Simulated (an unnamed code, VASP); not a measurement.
# Mn3Si in VASP and in the unnamed code

INCAR

```
SYSTEM = Mn3Si
ALGO = Fast ; EDIFF = 1E-7
ENCUT = 520 ; GGA = PS
ISIF = 2 ; ISMEAR = -1
ISPIN = 2 ; LASPH = .TRUE.
LCHARG = .TRUE. ; LELF = .TRUE.
LMAXMIX = 4 ; LORBIT = 11
LREAL = .FALSE. ; LVHAR = .TRUE.
LWAVE = .FALSE. ; MAGMOM = 4 4 4 0
NBANDS = 34 ; NELM = 150
PREC = Accurate ; SIGMA = 0.05
```

File KPOINTS:

```
k-points
0
G
  8 8 8
  0 0 0
```

The input POSCAR:

```
Mn3Si
1.0
    0.0000000000      2.8610000000      2.8610000000
    2.8610000000      0.0000000000      2.8610000000
    2.8610000000      2.8610000000      0.0000000000
Mn Si
3 1
Direct
    0.7446060000      0.7722940000      0.7418770000
    0.2680120000      0.2435660000      0.2477570000
    0.5111090000      0.4749260000      0.5055560000
    0.0025780000      0.0028020000     -0.0137430000
```

input.yaml

```yaml
crystal:
  lattice:
    - [0.0, 2.861, 2.861]
    - [2.861, 0.0, 2.861]
    - [2.861, 2.861, 0.0]
  atoms:
    - { symbol: Mn, position: [0.744606, 0.772294, 0.741877], spin: 4.0 }
    - { symbol: Mn, position: [0.268012, 0.243566, 0.247757], spin: 4.0 }
    - { symbol: Mn, position: [0.511109, 0.474926, 0.505556], spin: 4.0 }
    - { symbol: Si, position: [0.002578, 0.002802, -0.013743] }
kpoints:
  mp_grid: { grid: [8, 8, 8] }
scf:
  occupations: { method: fermi_dirac, width: 0.05 }
hamiltonian:
  xc: pbesol
  pseudopotentials: { kind: all_electron, lapw: { basis_error: 0.001 } }
magnetization:
  spin_polarized: true
output:
  forces: true
  stress: true
  eigenvalues: true
  populations: true
```

Change from the starting cell: atoms moved at random, drawn with an rms of 0.05 Å.

Alike in both runs: task single point; functional PBEsol; k mesh 8 × 8 × 8; occupations fermi-dirac, width 0.05 eV; collinear spin.

|  | VASP | unnamed code |
| --- | --- | --- |
| version | VASP 6.6.1 | unnamed code |
| potentials or method | VASP PAW PBE potentials, release 64 (Mn_pv, Si), cutoff 520 eV | all-electron LAPW, scalar-relativistic |

```csv
,VASP,unnamed code,unnamed code less VASP
gap on the k mesh at the Fermi level (eV),none,none,-
pressure (GPa),-14.9,-15.1,-0.23
"traceless stress, the component that is largest in VASP (GPa)",0.53,0.52,-0.011
rms of the force components (eV/Å),0.452,0.448,-0.0038
net moment per atom (μB),0.25,0.25,0.000
size of the moment on the site where the two differ most (μB),2.58,2.53,-0.052
```

VASP's potentials were made for PBE, not for PBEsol. Site moments also hang on the region over which each program counts them. Atom by atom the forces differ by 0.005 eV/Å (rms over components). A gap of «none» marks a metal or a gap that the smearing closes. The unnamed code ran all-electron here, and VASP with PAW potentials.

Run times:

- unnamed code: 5.5 min of wall time on 4 threads of an Arm Neoverse V1, started by `dft run input.yaml --threads 4 --pin off --max-ram 12288MiB --backend cpu --events-out ev --progress --plain --runs-dir out`.

Each time is that of a single run on a shared host, so it is rough. A time includes anything else that the run computed. The unnamed code was a development build. These times show the scale of the cost.
